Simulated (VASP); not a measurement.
# Sm (Pm-3m) in VASP: notebook

Runs on Sm. Level: PBE. Tasks: single point, electric field gradients.

All numbers are computed with VASP 6.6.1; they aren't measurements. Logs are shortened: lines on timing, memory, paths and dates and some standing lists are left out, and cuts for length are marked.

## (1) The cell of the first run

It takes space group Pm-3m (No. 221, cubic). Conventional cell: a = 3.370 Å, b = 3.370 Å, c = 3.370 Å, α = 90.00°, β = 90.00°, γ = 90.00°. Within 4.4 Å of Sm (site symmetry m-3m) lie 6 Sm at 3.37 Å.

This isn't the form of Sm at room conditions, which is rhombohedral.

## (2) Single point, PBE, collinear spin, ferromagnetic start

POSCAR reads:

```
Sm
1.0
    3.3695265129      0.0000000000      0.0000000000
    0.0000000000      3.3695265129      0.0000000000
    0.0000000000      0.0000000000      3.3695265129
Sm
1
Direct
    0.0000000000      0.0000000000      0.0000000000
```

INCAR.step1 reads:

```
SYSTEM = Sm
  PREC = Accurate
  ENCUT = 520
  EDIFF = 1E-6
  ISMEAR = -1
  SIGMA = 0.08
  LREAL = .FALSE.
  LASPH = .TRUE.
  NELM = 150
  ALGO = Normal
  ISIF = 2
  LWAVE = .FALSE.
  LCHARG = .TRUE.
  ISPIN = 2
  MAGMOM = 5
  LMAXMIX = 6
  GGA = PE
  NBANDS = 18
```

KPOINTS.step1 reads:

```
regular mesh
0
G
  11 11 11
  0 0 0
```

INCAR.step2 reads:

```
SYSTEM = Sm
  PREC = Accurate
  ENCUT = 520
  EDIFF = 1E-6
  ISMEAR = -5
  SIGMA = 0.08
  LREAL = .FALSE.
  LASPH = .TRUE.
  NELM = 150
  ALGO = Normal
  ISIF = 2
  LWAVE = .FALSE.
  LCHARG = .FALSE.
  ISPIN = 2
  MAGMOM = 5
  LORBIT = 11
  LMAXMIX = 6
  GGA = PE
  NBANDS = 18
  NEDOS = 2001
  ICHARG = 11
```

KPOINTS.step2 reads:

```
regular mesh
0
G
  17 17 17
  0 0 0
```

Potentials or basis: VASP PAW PBE potentials, release 64 (Sm).

The run is started by

```bash
cat potpaw_PBE.64/Sm/POTCAR > POTCAR
cp INCAR.step1 INCAR
cp KPOINTS.step1 KPOINTS
mpirun -np 1 vasp_std > vasp.out
cp INCAR.step2 INCAR
cp KPOINTS.step2 KPOINTS
mpirun -np 1 vasp_std > vasp.out
```

OUTCAR:

```text
SYSTEM = Sm
   PREC = Accurate
   ENCUT = 520
   EDIFF = 1E-6
   ISMEAR = -5
   LREAL = .FALSE.
   LASPH = .TRUE.
   NELM = 150
   ISIF = 2
   ISPIN = 2
   LORBIT = 11
   GGA = PE
   ICHARG = 11

 ion  position               nearest neighbor table
   1  0.000  0.000  0.000-

  LATTYP: Found a simple cubic cell.
 ALAT       =     3.3695265129

  Lattice vectors:

 A1 = (   3.3695265129,   0.0000000000,   0.0000000000)
 A2 = (   0.0000000000,   3.3695265129,   0.0000000000)
 A3 = (   0.0000000000,   0.0000000000,   3.3695265129)

Analysis of symmetry for initial positions (statically):
=====================================================================
 Subroutine PRICEL returns:
 Original cell was already a primitive cell.

 Routine SETGRP: Setting up the symmetry group for a
 simple cubic supercell.

 Subroutine GETGRP returns: Found 48 space group operations
 (whereof 48 operations were pure point group operations)
 out of a pool of 48 trial point group operations.

The static configuration has the point symmetry O_h .

Analysis of symmetry for dynamics (positions and initial velocities):
=====================================================================
 Subroutine PRICEL returns:
 Original cell was already a primitive cell.

 Routine SETGRP: Setting up the symmetry group for a
 simple cubic supercell.

 Subroutine GETGRP returns: Found 48 space group operations
 (whereof 48 operations were pure point group operations)
 out of a pool of 48 trial point group operations.

The dynamic configuration has the point symmetry O_h .

Analysis of structural, dynamic, and magnetic symmetry:
=====================================================================
 Subroutine PRICEL returns:
 Original cell was already a primitive cell.

 Routine SETGRP: Setting up the symmetry group for a
 simple cubic supercell.

 Subroutine GETGRP returns: Found 48 space group operations
 (whereof 48 operations were pure point group operations)
 out of a pool of 48 trial point group operations.

The overall configuration has the point symmetry O_h .

 Subroutine INISYM returns: Found 48 space group operations
 (whereof 48 operations are pure point group operations),
 and found     1 'primitive' translations

----------------------------------------------------------------------------------------

                                     Primitive cell

  volume of cell :      38.2566

  direct lattice vectors                    reciprocal lattice vectors
     3.369526513  0.000000000  0.000000000     0.296777602  0.000000000  0.000000000
     0.000000000  3.369526513  0.000000000     0.000000000  0.296777602  0.000000000
     0.000000000  0.000000000  3.369526513     0.000000000  0.000000000  0.296777602

  length of vectors
     3.369526513  3.369526513  3.369526513     0.296777602  0.296777602  0.296777602

  position of ions in fractional coordinates (direct lattice)
     0.000000000  0.000000000  0.000000000

  ion indices of the primitive-cell ions
   primitive index   ion index
                 1           1

----------------------------------------------------------------------------------------

 KPOINTS: regular mesh

Automatic generation of k-mesh.
 Grid dimensions read from file:
 generate k-points for:   17   17   17

 Generating k-lattice:

  Cartesian coordinates                     Fractional coordinates (reciprocal lattice)
     0.017457506  0.000000000  0.000000000     0.058823529  0.000000000  0.000000000
     0.000000000  0.017457506  0.000000000     0.000000000  0.058823529  0.000000000
     0.000000000  0.000000000  0.017457506     0.000000000  0.000000000  0.058823529

  Length of vectors
     0.017457506  0.017457506  0.017457506

  Shift w.r.t. Gamma in fractional coordinates (k-lattice)
     0.000000000  0.000000000  0.000000000

 TETIRR: Found   2433 inequivalent tetrahedra from    29478

 Subroutine IBZKPT returns following result:
 ===========================================

 Found    165 irreducible k-points:

 Following reciprocal coordinates:
            Coordinates               Weight
  0.000000  0.000000  0.000000      1.000000
  0.058824  0.000000  0.000000      6.000000
  0.117647  0.000000  0.000000      6.000000
  0.176471  0.000000  0.000000      6.000000
  0.235294  0.000000  0.000000      6.000000
  0.294118  0.000000  0.000000      6.000000
[... 16 lines left out ...]
  0.411765  0.117647  0.000000     24.000000
  0.470588  0.117647  0.000000     24.000000
 [... further k-points ...]
   k-points           NKPTS =    165   k-points in BZ     NKDIM =    165   number of bands    NBANDS=     18
   number of dos      NEDOS =   2001   number of ions     NIONS =      1
   total plane-waves  NPLWV =  21952
   dimension x,y,z NGX =    28 NGY =   28 NGZ =   28
   dimension x,y,z NGXF=    56 NGYF=   56 NGZF=   56
   ions per type =               1
   NGX,Y,Z   is equivalent  to a cutoff of  13.81, 13.81, 13.81 a.u.
   NGXF,Y,Z  is equivalent  to a cutoff of  27.63, 27.63, 27.63 a.u.
 SYSTEM =  Sm
   PREC   = accura    normal or accurate (medium, high low for compatibility)
   ISTART =      0    job   : 0-new  1-cont  2-samecut
   ICHARG =     11    charge: 1-file 2-atom 10-const
   ISPIN  =      2    spin polarized calculation?
   LNONCOLLINEAR =      F non collinear calculations
   LSORBIT =      F    spin-orbit coupling
   LASPH  =      T    aspherical Exc in radial PAW
   ENCUT  =  520.0 eV  38.22 Ry    6.18 a.u.   6.27  6.27  6.27*2*pi/ulx,y,z
   NELM   =    150;   NELMIN=  2; NELMDL=  0     # of ELM steps
   EDIFF  = 0.1E-05   stopping-criterion for ELM
   LREAL  =      F    real-space projection
   EDIFFG = 0.1E-04   stopping-criterion for IOM
   NSW    =      0    number of steps for IOM
   IBRION =     -1    ionic relax: 0-MD 1-quasi-New 2-CG
   NFREE  =      0    steps in history (QN), initial steepest desc. (CG)
   ISIF   =      2    stress and relaxation
   ISYM   =      2    0-nonsym 1-usesym 2-fastsym
   POTIM  = 0.5000    time-step for ionic-motion
   TEBEG  =    0.0;   TEEND  =   0.0 temperature during run
   PSTRESS=    0.0 pullay stress
   NELECT =      16.0000    total number of electrons
   NUPDOWN=      -1.0000    fix difference up-down
   EMIN   =  10.00;   EMAX   =-10.00  energy-range for DOS
   EFERMI =   0.00;   METHOD = LEGACY
   ISMEAR =    -5;   SIGMA  =   0.08  broadening in eV -4-tet -1-fermi 0-gaus
   EFERMI_NEDOS =   21; number of points for ismear=-14 and -15
   IALGO  =     38    algorithm
   IMIX   =      4    mixing-type and parameters
     AMIX     =   0.40;   BMIX     =  1.00
     AMIX_MAG =   1.60;   BMIX_MAG =  1.00
  volume/ion in A,a.u.               =      38.26       258.17
  Fermi-wavevector in a.u.,A,eV,Ry     =   1.224276  2.313546 20.393111  1.498851
  Thomas-Fermi vector in A             =   2.359356
   LORBIT       =     11    0 simple, 1 ext, 2 COOP (PROOUT), +10 PAW based schemes
   GGA     = PE    functional components
   LHFCALC =     F    Hartree Fock is set to
   AEXX    =    0.0000 exact exchange contribution
   IVDW    =     0    specifies the selected vdW correction
   LEPSILON=     F    determine dielectric tensor
   LRPA    =     F    only Hartree local field effects (RPA)
 spin polarized calculation
 Fermi weights with tetrahedron method with Bloechl corrections
  energy-cutoff  :      520.00
  volume of cell :       38.26
 maximum number of plane-waves:      1052
 NGX is ok and might be reduce to    28

 number of electron      16.0000006 magnetization       6.3005047

 Free energy of the ion-electron system (eV)
  ---------------------------------------------------
  ext. energy  EPLUGINS =         0.00000000
  ---------------------------------------------------
  free energy    TOTEN  =        -8.87864194 eV

  energy without entropy =       -8.87864194  energy(sigma->0) =       -8.87864194

 E-fermi :   2.3068     XC(G=0):  -9.2257

 val. band max:        2.3240366679   @ k =   0.4118   0.2353   0.1765
 cond. band min:       2.2947918423   @ k =   0.1765   0.0588   0.0000
 fundamental gap:     -0.0292448256
 Fermi energy:         2.3068057317

 spin component 1

 k-point     1 :       0.0000    0.0000    0.0000
  band No.  band energies     occupation
      1     -37.8528      1.00000
      2     -17.0227      1.00000
      3     -17.0227      1.00000
      4     -17.0227      1.00000
      5      -1.5826      1.00000
      6       1.8004      1.00000
[... 10 lines left out ...]
     17       8.3874      0.00000
     18      12.8918      0.00000

 k-point     2 :       0.0588    0.0000    0.0000
  band No.  band energies     occupation
      1     -37.8501      1.00000
      2     -17.0596      1.00000
      3     -17.0196      1.00000
      4     -17.0196      1.00000
      5      -1.5100      1.00000
      6       1.8143      1.00000
[... 10 lines left out ...]
     17       8.3982      0.00000
     18      12.5283      0.00000
[... 442 lines left out ...]
 k-point    24 :       0.4706    0.1176    0.0000
  band No.  band energies     occupation
      1     -37.7613      1.00000
      2     -17.9884      1.00000
      3     -17.0639      1.00000
      4     -16.9199      1.00000
      5       1.1637      1.00000
      6       1.7388      1.00000
[... 10 lines left out ...]
     17       8.2471      0.00000
     18      10.9281      0.00000

 [... further k-points ...]

 spin component 2

 k-point     1 :       0.0000    0.0000    0.0000
  band No.  band energies     occupation
      1     -35.1722      1.00000
      2     -14.9570      1.00000
      3     -14.9570      1.00000
      4     -14.9570      1.00000
      5      -0.7766      1.00000
      6       3.0330      0.00000
[... 10 lines left out ...]
     17       9.6494      0.00000
     18      13.8248      0.00000

 k-point     2 :       0.0588    0.0000    0.0000
  band No.  band energies     occupation
      1     -35.1690      1.00000
      2     -14.9990      1.00000
      3     -14.9534      1.00000
      4     -14.9534      1.00000
      5      -0.7015      1.00000
      6       3.0552      0.00000
[... 10 lines left out ...]
     17       9.6617      0.00000
     18      13.4693      0.00000
[... 442 lines left out ...]
 k-point    24 :       0.4706    0.1176    0.0000
  band No.  band energies     occupation
      1     -35.0656      1.00000
      2     -16.0404      1.00000
      3     -14.9997      1.00000
      4     -14.8372      1.00000
      5       2.2467      0.80626
      6       3.3037      0.00000
[... 10 lines left out ...]
     17       9.5401      0.00000
     18      12.2988      0.00000

 [... further k-points ...]

------------------------ aborting loop because EDIFF is reached ----------------------------------------

  FORCE on cell =-STRESS in cart. coord.  units (eV):
  Direction    XX          YY          ZZ          XY          YZ          ZX
  --------------------------------------------------------------------------------------
  -------------------------------------------------------------------------------------
  Total       -0.5085137     -0.5085137     -0.5085137      0.0000000      0.0000000     -0.0000000
  in kB      -21.2964201    -21.2964201    -21.2964201      0.0000000      0.0000000     -0.0000000
  external PRESSURE =     -21.2964201 kB  Pullay stress =       0.0000000 kB

 VOLUME and BASIS-vectors are now :
 -----------------------------------------------------------------------------
  energy-cutoff  :      520.00
  volume of cell :       38.26
      direct lattice vectors                 reciprocal lattice vectors
     3.369526513  0.000000000  0.000000000     0.296777602  0.000000000  0.000000000
     0.000000000  3.369526513  0.000000000     0.000000000  0.296777602  0.000000000
     0.000000000  0.000000000  3.369526513     0.000000000  0.000000000  0.296777602

 POSITION                                       TOTAL-FORCE (eV/Angst)
 -----------------------------------------------------------------------------------
      0.00000      0.00000      0.00000         0.000000      0.000000      0.000000
 -----------------------------------------------------------------------------------
    total drift:                                0.000000     -0.000000      0.000000

  FREE ENERGIE OF THE ION-ELECTRON SYSTEM (eV)
  ---------------------------------------------------
  free  energy   TOTEN  =        -8.8786419355 eV

  energy  without entropy=       -8.8786419355  energy(sigma->0) =       -8.87864194

 total charge

# of ion       s       p       d       f       tot
--------------------------------------------------
    1        2.071   5.615   0.439   5.549  13.674

 magnetization (x)

# of ion       s       p       d       f       tot
--------------------------------------------------
    1        0.002  -0.086   0.205   5.540   5.660
```

Run time: 3.2 min. Hardware: 1 thread of AMD EPYC 9R45 (Zen 5), shared host; peak memory 0.29 GiB.

Results:

| Property | Result |
| --- | --- |
| Net moment | 6.30 μB per cell |
| Site moments | Sm +5.66 μB |
| Valence electrons inside the program's atomic spheres | Sm 13.67 |

Caveat: the magnetic or orbital state may not be the lowest; spin-orbit coupling is left out, which moves the levels of the heavy elements; semilocal functionals describe open f shells poorly, which spoils levels, moments and volumes; tetrahedron occupations give inexact forces and stress in metals. The state reached can hang on the start; a lower one may exist.

[end of part 1 of 2]
